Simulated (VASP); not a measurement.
# InAs (Imm2) in VASP: a series of runs, part 2 of 2

VASP 6.6.1. The steps go on from the part before.

## Step 4: Single point, PBE (strain +0.0625 x Voigt [0, 0, 0, 0, 1, 0])

INCAR

```
SYSTEM = InAs
PREC     = Accurate       ! precision mode
ENCUT    = 500            ! plane-wave cutoff, eV
EDIFF    = 1E-6           ! SCF threshold, eV
ISMEAR   = 0              ! smearing method
SIGMA    = 0.15           ! smearing width, eV
LREAL    = .FALSE.        ! projectors in reciprocal space
LASPH    = .TRUE.         ! aspherical terms in the spheres
NELM     = 120            ! most SCF steps
ALGO     = Normal         ! electronic algorithm
ISIF     = 2              ! what is computed and relaxed
LWAVE    = .FALSE.        ! write WAVECAR
LCHARG   = .FALSE.        ! write CHGCAR
GGA      = PE             ! functional
NBANDS   = 16             ! bands
GGA_COMPAT= .FALSE.
```

KPOINTS

```
Automatic mesh
0
G
  14 14 14
  0 0 0
```

POSCAR

```
InAs
1.0
    0.0945000000      3.0240000000      3.0240000000
    3.1185000000      0.0000000000      3.1185000000
    3.0240000000      3.0240000000      0.0945000000
In As
1 1
Direct
    0.0000000000      0.0000000000      0.0000000000
    0.7500000000      0.7500000000      0.7500000000
```

Potentials or basis: VASP PAW PBE potentials, release 64 (In_d, As).

Command:

```console
> cat potpaw_PBE.64/In_d/POTCAR potpaw_PBE.64/As/POTCAR > POTCAR
> mpirun -np 1 vasp_std > vasp.out
```

OUTCAR:

```text
SYSTEM = InAs
   PREC = Accurate
   ENCUT = 500
   EDIFF = 1E-6
   ISMEAR = 0
   LREAL = .FALSE.
   LASPH = .TRUE.
   NELM = 120
   ISIF = 2
   GGA = PE

 ion  position               nearest neighbor table
   1  0.000  0.000  0.000-   2 2.56   2 2.56   2 2.67   2 2.67
   2  0.750  0.750  0.750-   1 2.56   1 2.56   1 2.67   1 2.67

  LATTYP: Found a body centered orthorhombic cell.
 ALAT       =     4.1429386310
 B/A-ratio  =     1.0645161290
 C/A-ratio  =     1.4598333547

  Lattice vectors:

 A1 = (   0.0945000000,  -3.0240000000,   3.0240000000)
 A2 = (  -0.0945000000,  -3.0240000000,  -3.0240000000)
 A3 = (   3.0240000000,   3.0240000000,   0.0945000000)

Analysis of symmetry for initial positions (statically):
=====================================================================
 Subroutine PRICEL returns:
 Original cell was already a primitive cell.

 Routine SETGRP: Setting up the symmetry group for a
 body centered orthorhombic supercell.

 Subroutine GETGRP returns: Found  4 space group operations
 (whereof  4 operations were pure point group operations)
 out of a pool of  8 trial point group operations.

The static configuration has the point symmetry C_2v.

Analysis of symmetry for dynamics (positions and initial velocities):
=====================================================================
 Subroutine PRICEL returns:
 Original cell was already a primitive cell.

 Routine SETGRP: Setting up the symmetry group for a
 body centered orthorhombic supercell.

 Subroutine GETGRP returns: Found  4 space group operations
 (whereof  4 operations were pure point group operations)
 out of a pool of  8 trial point group operations.

The dynamic configuration has the point symmetry C_2v.

 Subroutine INISYM returns: Found  4 space group operations
 (whereof  4 operations are pure point group operations),
 and found     1 'primitive' translations

----------------------------------------------------------------------------------------

                                     Primitive cell

  volume of cell :      55.2524

  direct lattice vectors                    reciprocal lattice vectors
     0.094500000  3.024000000  3.024000000    -0.170677590  0.165343915  0.170677590
     3.118500000  0.000000000  3.118500000     0.160333494 -0.165343915  0.160333494
     3.024000000  3.024000000  0.094500000     0.170677590  0.165343915 -0.170677590

  length of vectors
     4.277625773  4.410224994  4.277625773     0.292575272  0.280628346  0.292575272

  position of ions in fractional coordinates (direct lattice)
     0.000000000  0.000000000  0.000000000
     0.750000000  0.750000000  0.750000000

  ion indices of the primitive-cell ions
   primitive index   ion index
                 1           1
                 2           2

----------------------------------------------------------------------------------------

 KPOINTS: Automatic mesh

Automatic generation of k-mesh.
 Grid dimensions read from file:
 generate k-points for:   14   14   14

 Generating k-lattice:

  Cartesian coordinates                     Fractional coordinates (reciprocal lattice)
    -0.012191256  0.011810280  0.012191256     0.071428571  0.000000000 -0.000000000
     0.011452392 -0.011810280  0.011452392     0.000000000  0.071428571  0.000000000
     0.012191256  0.011810280 -0.012191256     0.000000000  0.000000000  0.071428571

  Length of vectors
     0.020898234  0.020044882  0.020898234

  Shift w.r.t. Gamma in fractional coordinates (k-lattice)
     0.000000000  0.000000000  0.000000000

 Subroutine IBZKPT returns following result:
 ===========================================

 Found    428 irreducible k-points:

 Following reciprocal coordinates:
            Coordinates               Weight
  0.000000  0.000000  0.000000      1.000000
  0.071429  0.000000  0.000000      4.000000
  0.142857  0.000000 -0.000000      4.000000
  0.214286  0.000000 -0.000000      4.000000
  0.285714  0.000000 -0.000000      4.000000
  0.357143  0.000000 -0.000000      4.000000
[... 16 lines left out ...]
  0.000000  0.142857 -0.000000      4.000000
  0.071429  0.142857 -0.000000      8.000000
 [... further k-points ...]
   k-points           NKPTS =    428   k-points in BZ     NKDIM =    428   number of bands    NBANDS=     16
   number of dos      NEDOS =    301   number of ions     NIONS =      2
   total plane-waves  NPLWV =  32768
   dimension x,y,z NGX =    32 NGY =   32 NGZ =   32
   dimension x,y,z NGXF=    64 NGYF=   64 NGZF=   64
   ions per type =               1   1
   NGX,Y,Z   is equivalent  to a cutoff of  12.44, 12.06, 12.44 a.u.
   NGXF,Y,Z  is equivalent  to a cutoff of  24.87, 24.13, 24.87 a.u.
 SYSTEM =  InAs
   PREC   = accura    normal or accurate (medium, high low for compatibility)
   ISTART =      0    job   : 0-new  1-cont  2-samecut
   ICHARG =      2    charge: 1-file 2-atom 10-const
   ISPIN  =      1    spin polarized calculation?
   LNONCOLLINEAR =      F non collinear calculations
   LSORBIT =      F    spin-orbit coupling
   LASPH  =      T    aspherical Exc in radial PAW
   ENCUT  =  500.0 eV  36.75 Ry    6.06 a.u.   7.80  8.04  7.80*2*pi/ulx,y,z
   NELM   =    120;   NELMIN=  2; NELMDL= -5     # of ELM steps
   EDIFF  = 0.1E-05   stopping-criterion for ELM
   LREAL  =      F    real-space projection
   EDIFFG = 0.1E-04   stopping-criterion for IOM
   NSW    =      0    number of steps for IOM
   IBRION =     -1    ionic relax: 0-MD 1-quasi-New 2-CG
   NFREE  =      0    steps in history (QN), initial steepest desc. (CG)
   ISIF   =      2    stress and relaxation
   ISYM   =      2    0-nonsym 1-usesym 2-fastsym
   POTIM  = 0.5000    time-step for ionic-motion
   TEBEG  =    0.0;   TEEND  =   0.0 temperature during run
   PSTRESS=    0.0 pullay stress
   NELECT =      18.0000    total number of electrons
   NUPDOWN=      -1.0000    fix difference up-down
   EMIN   =  10.00;   EMAX   =-10.00  energy-range for DOS
   EFERMI =   0.00;   METHOD = LEGACY
   ISMEAR =     0;   SIGMA  =   0.15  broadening in eV -4-tet -1-fermi 0-gaus
   EFERMI_NEDOS =   21; number of points for ismear=-14 and -15
   IALGO  =     38    algorithm
   IMIX   =      4    mixing-type and parameters
     AMIX     =   0.40;   BMIX     =  1.00
     AMIX_MAG =   1.60;   BMIX_MAG =  1.00
  volume/ion in A,a.u.               =      27.63       186.43
  Fermi-wavevector in a.u.,A,eV,Ry     =   1.126459  2.128699 17.264562  1.268909
  Thomas-Fermi vector in A             =   2.263141
   LORBIT       =      0    0 simple, 1 ext, 2 COOP (PROOUT), +10 PAW based schemes
   GGA     = PE    functional components
   LHFCALC =     F    Hartree Fock is set to
   AEXX    =    0.0000 exact exchange contribution
   IVDW    =     0    specifies the selected vdW correction
   LEPSILON=     F    determine dielectric tensor
   LRPA    =     F    only Hartree local field effects (RPA)
 non-spin polarized calculation
 Gauss-broadening in eV      SIGMA  =   0.15
  energy-cutoff  :      500.00
  volume of cell :       55.25
 maximum number of plane-waves:      1422
   NGX = 15   NGY = 17   NGZ = 15

 number of electron      18.0000006 magnetization

 Free energy of the ion-electron system (eV)
  ---------------------------------------------------
  ext. energy  EPLUGINS =         0.00000000
  ---------------------------------------------------
  free energy    TOTEN  =        -7.62932613 eV

  energy without entropy =       -7.62917987  energy(sigma->0) =       -7.62925300

 E-fermi :   4.6869     XC(G=0):  -9.0954

 val. band max:        4.6080792979   @ k =   0.0000   0.0000   0.0000
 cond. band min:       5.1947079453   @ k =   0.0714   0.0000   0.0000
 fundamental gap:      0.5866286474
 Fermi energy:         4.6869281231

 k-point     1 :       0.0000    0.0000    0.0000
  band No.  band energies     occupation
      1      -9.9023      2.00000
      2      -9.8936      2.00000
      3      -9.8738      2.00000
      4      -9.7617      2.00000
      5      -9.7599      2.00000
      6      -7.3581      2.00000
[... 8 lines left out ...]
     15      14.2014      0.00000
     16      14.2337      0.00000
[... 419 lines left out ...]
 k-point    24 :       0.0714    0.1429   -0.0000
  band No.  band energies     occupation
      1      -9.9185      2.00000
      2      -9.8875      2.00000
      3      -9.8727      2.00000
      4      -9.7633      2.00000
      5      -9.7588      2.00000
      6      -7.1748      2.00000
[... 8 lines left out ...]
     15      13.0761      0.00000
     16      14.0079      0.00000

 [... further k-points ...]

------------------------ aborting loop because EDIFF is reached ----------------------------------------

  FORCE on cell =-STRESS in cart. coord.  units (eV):
  Direction    XX          YY          ZZ          XY          YZ          ZX
  --------------------------------------------------------------------------------------
  -------------------------------------------------------------------------------------
  Total        1.4934727      1.4712978      1.4934727      0.0000000      0.0000000     -1.3862380
  in kB       43.3068738     42.6638601     43.3068738      0.0000000      0.0000000    -40.1973444
  external PRESSURE =      43.0925359 kB  Pullay stress =       0.0000000 kB

 VOLUME and BASIS-vectors are now :
 -----------------------------------------------------------------------------
  energy-cutoff  :      500.00
  volume of cell :       55.25
      direct lattice vectors                 reciprocal lattice vectors
     0.094500000  3.024000000  3.024000000    -0.170677590  0.165343915  0.170677590
     3.118500000  0.000000000  3.118500000     0.160333494 -0.165343915  0.160333494
     3.024000000  3.024000000  0.094500000     0.170677590  0.165343915 -0.170677590

 POSITION                                       TOTAL-FORCE (eV/Angst)
 -----------------------------------------------------------------------------------
      0.00000      0.00000      0.00000         0.000000     -0.563663      0.000000
      4.67775      4.53600      4.67775         0.000000      0.563663     -0.000000
 -----------------------------------------------------------------------------------
    total drift:                               -0.000000     -0.000399     -0.000000

  FREE ENERGIE OF THE ION-ELECTRON SYSTEM (eV)
  ---------------------------------------------------
  free  energy   TOTEN  =        -7.6293261329 eV

  energy  without entropy=       -7.6291798653  energy(sigma->0) =       -7.62925300
```

Wall time 3.5 min (1 thread of Intel Xeon 6975P-C, shared host); peak memory 0.47 GiB.

Results:

```yaml
Free_energy: -7.6293 eV
Pressure: 4.3 GPa
Largest_force: 0.564 eV/Å
```

Forces on the atoms (eV/Å):
```
In   0.000 -0.564  0.000
As   0.000  0.564  0.000
```

Stress tensor (GPa, compression positive):
```
 4.33  0.00 -4.02
 0.00  4.27  0.00
-4.02  0.00  4.33
```

Levels at points of the mesh, in eV from the Fermi level:
```csv
k point,band 6,band 7,band 8,band 9,band 10,band 11,band 12,band 13
"(0.00, 0.00, 0.00)",-12.05,-0.47,-0.25,-0.14,-0.08,3.35,3.80,4.15
"(0.50, 0.00, 0.00)",-10.44,-5.97,-1.29,-1.26,0.60,4.20,4.60,6.63
"(0.00, 0.50, 0.00)",-10.70,-5.91,-1.05,-1.02,0.96,4.42,4.84,6.71
"(0.50, 0.50, 0.00)",-10.02,-6.02,-2.50,-2.49,1.37,1.88,8.46,8.99
"(0.50, 0.00, 0.50)",-10.05,-6.01,-2.75,-2.22,1.22,2.08,9.00,9.09
```

Caveat: the cell differs from its parent crystal (strain +0.0625 x Voigt [0, 0, 0, 0, 1, 0]); spin-orbit coupling is left out, which moves the levels of the heavy elements.

## Step 5: Overview

| cell | pressure (GPa) | largest force (eV/Å) |
| --- | --- | --- |
| a = 4.278, b = 4.437 Å, angles 58.8, 57.5, 58.8°, 2 atoms | 4.5 | 0.68 |
| a = 4.279, b = 4.464 Å, angles 58.6, 57.1, 58.6°, 2 atoms | 4.7 | 0.80 |
| a = 4.278, b = 4.410 Å, angles 59.0, 57.9, 59.0°, 2 atoms | 4.3 | 0.56 |

Alike in all rows: task single point; level PBE; potentials or basis VASP PAW PBE potentials, release 64 (In_d, As); no spin polarisation; k mesh 14 × 14 × 14; cutoff (eV) 500; smearing gaussian 0.15 eV.

Caveats: spin-orbit coupling is left out, which moves the levels of the heavy elements.

Absolute energies hang on the potentials; compare differences alone.
